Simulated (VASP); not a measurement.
# B3C (Fm-3m) in VASP: single point with PBE

Aim: the single point of B3C with PBE.

Program: VASP 6.6.1. These are calculated values, not measurements. Logs are shortened: lines on timing, memory, paths and dates and some standing lists are left out, and cuts for length are marked.

## Step 1: The cell of the first run

The structure is cubic, space group Fm-3m (No. 225). Conventional cell: a = 4.978 Å, b = 4.978 Å, c = 4.978 Å, α = 90.00°, β = 90.00°, γ = 90.00°. B (site symmetry m-3m) has 8 B at 2.16 Å and 6 C at 2.49 Å within 2.9 Å. B (site symmetry -43m) has 10 B at 2.16 to 2.49 Å and 4 C at 2.16 Å within 2.9 Å. C (site symmetry m-3m) has 14 B at 2.16 to 2.49 Å within 2.9 Å.

## Step 2: Single point, PBE, collinear spin

The input, INCAR:

```
SYSTEM = B3C
PREC = Accurate ; ENCUT = 600
EDIFF = 1E-6 ; ISMEAR = 0
SIGMA = 0.1 ; LREAL = .False.
LASPH = .True. ; NELM = 200
ALGO = Normal ; ISIF = 2
LWAVE = .False. ; LCHARG = .False.
ISPIN = 2 ; MAGMOM = 0 0 0 1
LORBIT = 11 ; GGA = PE
NBANDS = 18 ; GGA_COMPAT = .False.
```

The input, KPOINTS:

```
Automatic mesh
0
Gamma
  6 6 6
  0 0 0
```

The input, POSCAR:

```
B3C
1.0
    0.0000000000      2.4889578536      2.4889578536
    2.4889578536      0.0000000000      2.4889578536
    2.4889578536      2.4889578536      0.0000000000
B C
3 1
Direct
    0.5000000000      0.5000000000      0.5000000000
    0.2500000000      0.2500000000      0.2500000000
    0.7500000000      0.7500000000      0.7500000000
    0.0000000000      0.0000000000      0.0000000000
```

Potentials or basis: VASP PAW PBE potentials, release 64 (B, C).

Command:

```bash
$ cat potpaw_PBE.64/B/POTCAR potpaw_PBE.64/C/POTCAR > POTCAR
$ mpirun -np 1 vasp_std > vasp.out
```

OUTCAR:

```text
SYSTEM = B3C
   PREC = Accurate
   ENCUT = 600
   EDIFF = 1E-6
   ISMEAR = 0
   LREAL = .False.
   LASPH = .True.
   NELM = 200
   ISIF = 2
   ISPIN = 2
   LORBIT = 11
   GGA = PE

 ion  position               nearest neighbor table
   1  0.500  0.500  0.500-   2 2.16   2 2.16   2 2.16   3 2.16   3 2.16   3 2.16   3 2.16   2 2.16

   2  0.250  0.250  0.250-   1 2.16   1 2.16   1 2.16   1 2.16
   3  0.750  0.750  0.750-   1 2.16   1 2.16   1 2.16   1 2.16
   4  0.000  0.000  0.000-

  LATTYP: Found a face centered cubic cell.
 ALAT       =     4.9779157072

  Lattice vectors:

 A1 = (   0.0000000000,   2.4889578536,   2.4889578536)
 A2 = (   2.4889578536,   0.0000000000,   2.4889578536)
 A3 = (   2.4889578536,   2.4889578536,   0.0000000000)

Analysis of symmetry for initial positions (statically):
=====================================================================
 Subroutine PRICEL returns:
 Original cell was already a primitive cell.

 Routine SETGRP: Setting up the symmetry group for a
 face centered cubic supercell.

 Subroutine GETGRP returns: Found 48 space group operations
 (whereof 48 operations were pure point group operations)
 out of a pool of 48 trial point group operations.

The static configuration has the point symmetry O_h .

Analysis of symmetry for dynamics (positions and initial velocities):
=====================================================================
 Subroutine PRICEL returns:
 Original cell was already a primitive cell.

 Routine SETGRP: Setting up the symmetry group for a
 face centered cubic supercell.

 Subroutine GETGRP returns: Found 48 space group operations
 (whereof 48 operations were pure point group operations)
 out of a pool of 48 trial point group operations.

The dynamic configuration has the point symmetry O_h .

Analysis of structural, dynamic, and magnetic symmetry:
=====================================================================
 Subroutine PRICEL returns:
 Original cell was already a primitive cell.

 Routine SETGRP: Setting up the symmetry group for a
 face centered cubic supercell.

 Subroutine GETGRP returns: Found 48 space group operations
 (whereof 48 operations were pure point group operations)
 out of a pool of 48 trial point group operations.

The overall configuration has the point symmetry O_h .

 Subroutine INISYM returns: Found 48 space group operations
 (whereof 48 operations are pure point group operations),
 and found     1 'primitive' translations

----------------------------------------------------------------------------------------
[... 121 lines left out ...]
  energy-cutoff  :      600.00
  volume of cell :       30.84
 maximum number of plane-waves:      1056
   NGX = 13   NGY = 13   NGZ = 13

 number of electron      13.0000000 magnetization       0.0007887

 number of electron      13.0000000 magnetization      -0.0000579

 Free energy of the ion-electron system (eV)
  ---------------------------------------------------
  ext. energy  EPLUGINS =         0.00000000
  ---------------------------------------------------
  free energy    TOTEN  =       -19.35736393 eV

  energy without entropy =      -19.35354280  energy(sigma->0) =      -19.35545336

 E-fermi :   6.8486     XC(G=0): -12.0523

 val. band max:        6.7419282323   @ k =   0.3333   0.0000   0.0000
 cond. band min:       6.9360231102   @ k =  -0.1667   0.1667   0.0000
 fundamental gap:      0.1940948779
 Fermi energy:         6.8486250730

 spin component 1

 k-point     1 :       0.0000    0.0000    0.0000
  band No.  band energies     occupation
      1      -9.4999      1.00000
      2       3.8521      1.00000
      3       4.5146      1.00000
      4       4.5146      1.00000
      5       4.5146      1.00000
      6       5.7884      1.00000
[... 312 lines left out ...]
      4      -1.7511      1.00000
      5       3.9211      1.00000
      6       5.4795      1.00000
[... 10 lines left out ...]
     17      25.6471      0.00000
     18      25.9224      0.00000
 Fermi energy:         6.8486250730

 spin component 2

 k-point     1 :       0.0000    0.0000    0.0000
  band No.  band energies     occupation
      1      -9.5001      1.00000
      2       3.8515      1.00000
      3       4.5144      1.00000
      4       4.5145      1.00000
      5       4.5145      1.00000
      6       5.7885      1.00000
[... 313 lines left out ...]
      5       3.9209      1.00000
      6       5.4796      1.00000
[... 10 lines left out ...]
     17      25.6469      0.00000
     18      25.9224      0.00000

------------------------ aborting loop because EDIFF is reached ----------------------------------------

  FORCE on cell =-STRESS in cart. coord.  units (eV):
  Direction    XX          YY          ZZ          XY          YZ          ZX
  --------------------------------------------------------------------------------------
  -------------------------------------------------------------------------------------
  Total       -4.8017239     -4.8017239     -4.8017239     -0.0000000      0.0000000     -0.0000000
  in kB     -249.4739156   -249.4739156   -249.4739156     -0.0000000      0.0000000     -0.0000000
  external PRESSURE =    -249.4739156 kB  Pullay stress =       0.0000000 kB

 VOLUME and BASIS-vectors are now :
 -----------------------------------------------------------------------------
  energy-cutoff  :      600.00
  volume of cell :       30.84
      direct lattice vectors                 reciprocal lattice vectors
     0.000000000  2.488957854  2.488957854    -0.200887291  0.200887291  0.200887291
     2.488957854  0.000000000  2.488957854     0.200887291 -0.200887291  0.200887291
     2.488957854  2.488957854  0.000000000     0.200887291  0.200887291 -0.200887291

 POSITION                                       TOTAL-FORCE (eV/Angst)
 -----------------------------------------------------------------------------------
      2.48896      2.48896      2.48896         0.000000      0.000000      0.000000
      1.24448      1.24448      1.24448        -0.000000     -0.000000     -0.000000
      3.73344      3.73344      3.73344         0.000000      0.000000      0.000000
      0.00000      0.00000      0.00000         0.000000      0.000000      0.000000
 -----------------------------------------------------------------------------------
    total drift:                               -0.000000     -0.000000      0.000000

  FREE ENERGIE OF THE ION-ELECTRON SYSTEM (eV)
  ---------------------------------------------------
  free  energy   TOTEN  =       -19.3573639276 eV

  energy  without entropy=      -19.3535427991  energy(sigma->0) =      -19.35545336

 total charge

# of ion       s       p       d       tot
------------------------------------------
    1        0.728   0.842   0.000   1.570
    2        0.690   0.797   0.000   1.487
    3        0.690   0.797   0.000   1.487
    4        1.021   1.090   0.000   2.111
--------------------------------------------------
tot          3.129   3.526   0.000   6.655

 magnetization (x)

# of ion       s       p       d       tot
------------------------------------------
    1       -0.000  -0.000   0.000  -0.000
    2        0.000   0.000   0.000   0.000
    3        0.000   0.000   0.000   0.000
    4       -0.000  -0.000   0.000  -0.000
--------------------------------------------------
tot         -0.000   0.000   0.000  -0.000
```

Wall time 16 s (1 thread of Intel Xeon (Emerald Rapids), shared host); peak memory 0.17 GiB.

Results:

| Property | Result |
| --- | --- |
| Free energy | -19.3574 eV |
| Pressure | -24.9 GPa |
| Net moment | 0.00 μB per cell |
| Valence electrons inside the program's atomic spheres | B 1.57, 1.49 (each value once); C 2.11 |

Caveat: the k points lie up to 0.36 Å⁻¹ apart.
